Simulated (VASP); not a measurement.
The system is Au.

```xyz
1
Lattice="0.0000 2.0350 2.0350 2.0350 0.0000 2.0350 2.0350 2.0350 0.0000" Properties=species:S:1:pos:R:3 pbc="T T T"
Au    0.0000    0.0000    0.0000
```

| Quantity | Value |
| --- | --- |
| Program | VASP 6.6.1 |
| Task | relaxation of volume and atoms at fixed shape |
| Functional | r2SCAN |
| Potentials or basis | VASP PAW PBE potentials, release 64 (Au) |
| Cutoff | 550 eV |
| k mesh | 7 × 7 × 7 |
| Occupations | fermi-dirac, width 0.05 eV |
| Spin | no spin polarisation |

At the start: pressure 7.0 GPa; volume 16.85 Å³/atom.

Question: How do energy, volume and symmetry change on relaxing?

Answer: Over 3 steps the energy falls by 14.0 meV/atom and the volume is 17.54 Å³/atom (+4.1 %); space group Fm-3m (No. 225, to 0.1 Å) before and after.

Step by step:
| step | energy change (eV) | largest force (eV/Å) | pressure (GPa) | volume (Å³) |
| --- | --- | --- | --- | --- |
| 1 | 0.0000 | 0.0000 | 6.97 | 16.85 |
| 2 | 0.0197 | 0.0000 | -8.48 | 18.71 |
| 3 | -0.0140 | 0.0000 | -0.10 | 17.54 |

Final structure:
```
CELL_PARAMETERS angstrom
0.00000 2.06227 2.06227
2.06227 0.00000 2.06227
2.06227 2.06227 0.00000
ATOMIC_POSITIONS crystal
Au 0.00000 0.00000 0.00000
```

Caveat: the k points lie up to 0.38 Å⁻¹ apart in the final cell, too coarse for converged energies and pressures of a metal; the PAW data sets were made with another functional, which shifts forces and pressure a little.

Cost: the r2SCAN cell relaxation behind this took 64 s (wall time) on one MPI rank of Intel Xeon Platinum 8375C (Ice Lake). Launch command: `mpirun -np 1 vasp_std > vasp.out`. The host was shared with other jobs, which can slow a run.
